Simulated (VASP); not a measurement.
# Be3Te2O (R-3m) in VASP: relaxation of cell and atoms with PBE

Aim: the relaxation of cell and atoms of Be3Te2O with PBE.

All numbers are computed with VASP 6.6.1; they aren't measurements. Logs are shortened: lines on timing, memory, paths and dates and some standing lists are left out, and cuts for length are marked.

**1. The cell of the first run**

Symmetry: R-3m, No. 166, trigonal system. Conventional cell: a = 5.386 Å, b = 5.386 Å, c = 11.368 Å, α = 90.00°, β = 90.00°, γ = 120.00°. Be (site symmetry 2/m) has 2 O at 2.45 Å and 4 Be at 2.69 Å and 6 Te at 2.79 to 3.07 Å within 3.2 Å. Te (site symmetry 3m) has 9 Be at 2.79 to 3.07 Å and 4 Te at 2.95 to 3.22 Å and 3 O at 3.14 Å within 3.7 Å. Within 3.2 Å of O (site symmetry -3m) lie 6 Be at 2.45 Å and 6 Te at 3.14 Å.

The cell was generated, and may not be a known phase.

**2. Relaxation of cell and atoms, PBE**

INCAR

```
SYSTEM = Be3Te2O
PREC = Accurate
ENCUT = 600
EDIFF = 1E-7
ISMEAR = 0
SIGMA = 0.15
LREAL = .FALSE.
LASPH = .TRUE.
NELM = 120
ALGO = Normal
ISIF = 3
LWAVE = .FALSE.
LCHARG = .FALSE.
GGA = PE
IBRION = 2
NSW = 36
EDIFFG = -0.08
GGA_COMPAT = .FALSE.
NELMIN = 4
```

KPOINTS

```
Automatic mesh
0
G
  3 3 3
  0 0 0
```

POSCAR

```
Be3Te2O
1.0
    2.6927539000      1.5546621900      3.7893696600
   -2.6927539000      1.5546621900      3.7893696600
    0.0000000000     -3.1093243700      3.7893696600
Be Te O
3 2 1
Direct
    0.0000000000      0.0000000000      0.5000000000
    0.5000000000      0.0000000000      0.0000000000
    0.0000000000      0.5000000000      0.0000000000
    0.6297956100      0.6297956100      0.6297956100
    0.3702043900      0.3702043900      0.3702043900
    0.0000000000      0.0000000000      0.0000000000
```

Potentials or basis: VASP PAW PBE potentials, release 64 (Be, Te, O).

Command:

```
cat potpaw_PBE.64/Be/POTCAR potpaw_PBE.64/Te/POTCAR potpaw_PBE.64/O/POTCAR > POTCAR
mpirun -np 1 vasp_std > vasp.out
```

OUTCAR:

```text
SYSTEM = Be3Te2O
   PREC = Accurate
   ENCUT = 600
   EDIFF = 1E-7
   ISMEAR = 0
   LREAL = .FALSE.
   LASPH = .TRUE.
   NELM = 120
   ISIF = 3
   GGA = PE
   IBRION = 2
   NSW = 36
   EDIFFG = -0.08
   NELMIN = 4

 ion  position               nearest neighbor table
   1  0.000  0.000  0.500-   4 2.79   5 2.79
   2  0.500  0.000  0.000-   4 2.79   5 2.79
   3  0.000  0.500  0.000-   4 2.79   5 2.79
   4  0.630  0.630  0.630-   2 2.79   3 2.79   1 2.79   5 2.95   5 3.22   5 3.22   5 3.22
   5  0.370  0.370  0.370-   2 2.79   3 2.79   1 2.79   4 2.95   4 3.22   4 3.22   4 3.22
   6  0.000  0.000  0.000-

  LATTYP: Found a trigonal (rhomboedric) cell.
 ALAT       =     4.9017568800
 COS(alpha) =     0.3964409189

  Lattice vectors:

 A1 = (   2.6927539000,   1.5546621900,   3.7893696600)
 A2 = (  -2.6927539000,   1.5546621900,   3.7893696600)
 A3 = (   0.0000000000,  -3.1093243700,   3.7893696600)

Analysis of symmetry for initial positions (statically):
=====================================================================
 Subroutine PRICEL returns:
 Original cell was already a primitive cell.

 Routine SETGRP: Setting up the symmetry group for a
 trigonal (rhombohedral) supercell.

 Subroutine GETGRP returns: Found 12 space group operations
 (whereof 12 operations were pure point group operations)
 out of a pool of 12 trial point group operations.

The static configuration has the point symmetry D_3d.

Analysis of symmetry for dynamics (positions and initial velocities):
=====================================================================
 Subroutine PRICEL returns:
 Original cell was already a primitive cell.

 Routine SETGRP: Setting up the symmetry group for a
 trigonal (rhombohedral) supercell.

 Subroutine GETGRP returns: Found 12 space group operations
 (whereof 12 operations were pure point group operations)
 out of a pool of 12 trial point group operations.

The dynamic configuration has the point symmetry D_3d.

 Subroutine INISYM returns: Found 12 space group operations
 (whereof 12 operations are pure point group operations),
 and found     1 'primitive' translations

----------------------------------------------------------------------------------------

                                     Primitive cell

  volume of cell :      95.1811

  direct lattice vectors                    reciprocal lattice vectors
     2.692753900  1.554662190  3.789369660     0.185683512  0.107204426  0.087965378
    -2.692753900  1.554662190  3.789369660    -0.185683512  0.107204426  0.087965378
     0.000000000 -3.109324370  3.789369660     0.000000000 -0.214408851  0.087965378

  length of vectors
     4.901756880  4.901756880  4.901756875     0.231752159  0.231752159  0.231752159

  position of ions in fractional coordinates (direct lattice)
     0.000000000  0.000000000  0.500000000
     0.500000000  1.000000000  0.000000000
     1.000000000  0.500000000  0.000000000
     0.629795610  0.629795610  0.629795610
     0.370204390  0.370204390  0.370204390
     0.000000000  0.000000000  0.000000000

  ion indices of the primitive-cell ions
   primitive index   ion index
                 1           1
                 2           2
                 3           3
                 4           4
                 5           5
                 6           6

----------------------------------------------------------------------------------------

 KPOINTS: Automatic mesh

Automatic generation of k-mesh.
 Grid dimensions read from file:
 generate k-points for:    3    3    3

 Generating k-lattice:

  Cartesian coordinates                     Fractional coordinates (reciprocal lattice)
     0.061894504  0.035734809  0.029321793     0.333333333 -0.000000000  0.000000000
    -0.061894504  0.035734809  0.029321793    -0.000000000  0.333333333  0.000000000
     0.000000000 -0.071469617  0.029321793     0.000000000  0.000000000  0.333333333

  Length of vectors
     0.077250720  0.077250720  0.077250720

  Shift w.r.t. Gamma in fractional coordinates (k-lattice)
     0.000000000  0.000000000  0.000000000

 Subroutine IBZKPT returns following result:
 ===========================================

 Found      6 irreducible k-points:

 Following reciprocal coordinates:
            Coordinates               Weight
  0.000000  0.000000  0.000000      1.000000
  0.333333  0.000000  0.000000      6.000000
  0.333333  0.333333  0.000000      6.000000
 -0.333333  0.333333  0.000000      6.000000
  0.333333  0.333333  0.333333      2.000000
 -0.333333  0.333333  0.333333      6.000000
   k-points           NKPTS =      6   k-points in BZ     NKDIM =      6   number of bands    NBANDS=     16
   number of dos      NEDOS =    301   number of ions     NIONS =      6
   total plane-waves  NPLWV =  64000
   dimension x,y,z NGX =    40 NGY =   40 NGZ =   40
   dimension x,y,z NGXF=    80 NGYF=   80 NGZF=   80
   ions per type =               3   2   1
   NGX,Y,Z   is equivalent  to a cutoff of  13.57, 13.57, 13.57 a.u.
   NGXF,Y,Z  is equivalent  to a cutoff of  27.13, 27.13, 27.13 a.u.
 SYSTEM =  Be3Te2O
   PREC   = accura    normal or accurate (medium, high low for compatibility)
   ISTART =      0    job   : 0-new  1-cont  2-samecut
   ICHARG =      2    charge: 1-file 2-atom 10-const
   ISPIN  =      1    spin polarized calculation?
   LNONCOLLINEAR =      F non collinear calculations
   LSORBIT =      F    spin-orbit coupling
   LASPH  =      T    aspherical Exc in radial PAW
   ENCUT  =  600.0 eV  44.10 Ry    6.64 a.u.   9.79  9.79  9.79*2*pi/ulx,y,z
   NELM   =    120;   NELMIN=  4; NELMDL= -5     # of ELM steps
   EDIFF  = 0.1E-06   stopping-criterion for ELM
   LREAL  =      F    real-space projection
   EDIFFG = -.8E-01   stopping-criterion for IOM
   NSW    =     36    number of steps for IOM
   IBRION =      2    ionic relax: 0-MD 1-quasi-New 2-CG
   NFREE  =      1    steps in history (QN), initial steepest desc. (CG)
   ISIF   =      3    stress and relaxation
   ISYM   =      2    0-nonsym 1-usesym 2-fastsym
   POTIM  = 0.5000    time-step for ionic-motion
   TEBEG  =    0.0;   TEEND  =   0.0 temperature during run
   PSTRESS=    0.0 pullay stress
   NELECT =      24.0000    total number of electrons
   NUPDOWN=      -1.0000    fix difference up-down
   EMIN   =  10.00;   EMAX   =-10.00  energy-range for DOS
   EFERMI =   0.00;   METHOD = LEGACY
   ISMEAR =     0;   SIGMA  =   0.15  broadening in eV -4-tet -1-fermi 0-gaus
   EFERMI_NEDOS =   21; number of points for ismear=-14 and -15
   IALGO  =     38    algorithm
   IMIX   =      4    mixing-type and parameters
     AMIX     =   0.40;   BMIX     =  1.00
     AMIX_MAG =   1.60;   BMIX_MAG =  1.00
  volume/ion in A,a.u.               =      15.86       107.05
  Fermi-wavevector in a.u.,A,eV,Ry     =   1.034257  1.954461 14.553969  1.069687
  Thomas-Fermi vector in A             =   2.168543
   LORBIT       =      0    0 simple, 1 ext, 2 COOP (PROOUT), +10 PAW based schemes
   GGA     = PE    functional components
   LHFCALC =     F    Hartree Fock is set to
   AEXX    =    0.0000 exact exchange contribution
   IVDW    =     0    specifies the selected vdW correction
   LEPSILON=     F    determine dielectric tensor
   LRPA    =     F    only Hartree local field effects (RPA)
 conjugate gradient relaxation of ions
 non-spin polarized calculation
 Gauss-broadening in eV      SIGMA  =   0.15
  energy-cutoff  :      600.00
  volume of cell :       95.18
 maximum number of plane-waves:      3191
   NGX = 19   NGY = 19   NGZ = 19

--------------------------------------- Ionic step        1  -------------------------------------------

 number of electron      24.0000003 magnetization

 Free energy of the ion-electron system (eV)
  ---------------------------------------------------
  ext. energy  EPLUGINS =         0.00000000
  ---------------------------------------------------
  free energy    TOTEN  =       -18.40740128 eV

  energy without entropy =      -18.31154513  energy(sigma->0) =      -18.35947320

------------------------ aborting loop because EDIFF is reached ----------------------------------------

  FORCE on cell =-STRESS in cart. coord.  units (eV):
  Direction    XX          YY          ZZ          XY          YZ          ZX
  --------------------------------------------------------------------------------------
  -------------------------------------------------------------------------------------
  Total       -2.0031802     -2.0031802     -1.8304694      0.0000000     -0.0000000      0.0000000
  in kB      -33.7193875    -33.7193874    -30.8121600      0.0000000     -0.0000000      0.0000000
  external PRESSURE =     -32.7503116 kB  Pullay stress =       0.0000000 kB
[... 101 lines left out ...]
  FREE ENERGIE OF THE ION-ELECTRON SYSTEM (eV)
  ---------------------------------------------------
  free  energy   TOTEN  =       -18.5065455391 eV

  energy  without entropy=      -18.4204399854  energy(sigma->0) =      -18.46349276

 E-fermi :   7.4165     XC(G=0): -10.2015

 val. band max:        7.3977840840   @ k =   0.3333   0.3333   0.3333
 cond. band min:       7.4975535196   @ k =  -0.3333   0.3333   0.0000
 fundamental gap:      0.0997694356
 Fermi energy:         7.4164520255

 k-point     1 :       0.0000    0.0000    0.0000
  band No.  band energies     occupation
      1     -10.0891      2.00000
      2      -6.3583      2.00000
      3      -2.9049      2.00000
      4       2.3777      2.00000
      5       2.3777      2.00000
      6       2.8103      2.00000
[... 8 lines left out ...]
     15       7.8845      0.00001
     16       8.9165      0.00000
[... 78 lines left out ...]
  band No.  band energies     occupation
      1      -9.9527      2.00000
      2      -5.7018      2.00000
      3      -4.2183      2.00000
      4      -0.2642      2.00000
      5       0.8368      2.00000
      6       2.2102      2.00000
[... 8 lines left out ...]
     15       9.5394      0.00000
     16      11.1262      0.00000

 E-fermi :   4.9938     XC(G=0):  -8.9876

 val. band max:        4.4251220290   @ k =   0.3333   0.3333   0.3333
 cond. band min:       5.5832653398   @ k =   0.3333   0.0000   0.0000
 fundamental gap:      1.1581433108
 Fermi energy:         4.9938459394

 k-point     1 :       0.0000    0.0000    0.0000
  band No.  band energies     occupation
      1     -11.3844      2.00000
      2      -7.6511      2.00000
      3      -6.5174      2.00000
      4       0.2661      2.00000
      5       0.2661      2.00000
      6       1.0841      2.00000
[... 8 lines left out ...]
     15       6.3107      0.00000
     16       7.3993      0.00000
[... 78 lines left out ...]
  band No.  band energies     occupation
      1     -11.3170      2.00000
      2      -7.2423      2.00000
      3      -6.8739      2.00000
      4      -0.8557      2.00000
      5      -0.5825      2.00000
      6       0.0203      2.00000
[... 8 lines left out ...]
     15       8.0888      0.00000
     16       8.1587      0.00000

[... ionic steps 4 to 30 ...]

--------------------------------------- Ionic step       31  -------------------------------------------

 number of electron      24.0000003 magnetization

------------------------ aborting loop because EDIFF is reached ----------------------------------------

  FORCE on cell =-STRESS in cart. coord.  units (eV):
  Direction    XX          YY          ZZ          XY          YZ          ZX
  --------------------------------------------------------------------------------------
  -------------------------------------------------------------------------------------
  Total       -1.1121657     -1.1121657     -0.0865615     -0.0000000      0.0000000      0.0000000
  in kB      -15.9393570    -15.9393569     -1.2405843     -0.0000000      0.0000000      0.0000000
  external PRESSURE =     -11.0397661 kB  Pullay stress =       0.0000000 kB
[... 65 lines left out ...]
  energy  without entropy=      -21.8089398715  energy(sigma->0) =      -21.80912326

--------------------------------------- Ionic step       33  -------------------------------------------

 number of electron      24.0000005 magnetization

 Free energy of the ion-electron system (eV)
  ---------------------------------------------------
  ext. energy  EPLUGINS =         0.00000000
  ---------------------------------------------------
  free energy    TOTEN  =       -21.82264423 eV

  energy without entropy =      -21.82239849  energy(sigma->0) =      -21.82252136

 E-fermi :   5.4782     XC(G=0):  -9.3280

 val. band max:        5.1788862698   @ k =   0.3333   0.3333   0.3333
 cond. band min:       5.8130550771   @ k =   0.3333   0.0000   0.0000
 fundamental gap:      0.6341688073
 Fermi energy:         5.4781723302

 k-point     1 :       0.0000    0.0000    0.0000
  band No.  band energies     occupation
      1     -10.9778      2.00000
      2      -7.1564      2.00000
      3      -5.6344      2.00000
      4       0.9685      2.00000
      5       0.9685      2.00000
      6       1.6864      2.00000
[... 8 lines left out ...]
     15       7.1399      0.00000
     16       8.1322      0.00000
[... 126 lines left out ...]
  FREE ENERGIE OF THE ION-ELECTRON SYSTEM (eV)
  ---------------------------------------------------
  free  energy   TOTEN  =       -21.8226442343 eV

  energy  without entropy=      -21.8223984906  energy(sigma->0) =      -21.82252136

 reached required accuracy - stopping structural energy minimisation
```

It took 8.2 min on 1 thread of Intel Xeon (Emerald Rapids), shared host; peak memory 0.26 GiB.

What came out:

```yaml
Free_energy: -21.8226 eV
Relaxed_volume: 18.24 Å³/atom
Relaxed_cell: a = 4.864 Å, b = 4.864 Å, c = 4.864 Å, α = 78.96°, β = 78.96°, γ = 78.96°
Space_group_after_relaxing_to_0.1_Å: R-3m (No. 166)
Pressure_after_relaxing: 0.2 GPa
Largest_force_after_relaxing: 0.052 eV/Å
Band_gap_on_the_k_mesh: 0.63 eV (least direct gap 1.75 eV)
```

Forces in eV/Å, atoms in the order of the input:
```
Be   0.000  0.000  0.000
Be   0.000  0.000  0.000
Be   0.000  0.000  0.000
Te   0.000  0.000  0.052
Te   0.000  0.000 -0.052
O    0.000  0.000  0.000
```

Stress tensor (GPa, compression positive):
```
0.00 0.00 0.00
0.00 0.00 0.00
0.00 0.00 0.50
```

Final structure:
```
CELL_PARAMETERS angstrom
3.09268 1.78556 3.30261
-3.09268 1.78556 3.30261
0.00000 -3.57112 3.30261
ATOMIC_POSITIONS crystal
Be 0.00000 0.00000 0.50000
Be 0.50000 0.00000 0.00000
Be 0.00000 0.50000 0.00000
Te 0.68294 0.68294 0.68294
Te 0.31706 0.31706 0.31706
O 0.00000 0.00000 0.00000
```

Caveat: the k points lie up to 0.44 Å⁻¹ apart in the final cell; semilocal functionals underestimate gaps, and a narrow one can read as zero; spin-orbit coupling is left out, which moves the levels of the heavy elements; the relaxation stopped at a loose force limit of 0.08 eV/Å, so its end isn't a converged minimum.
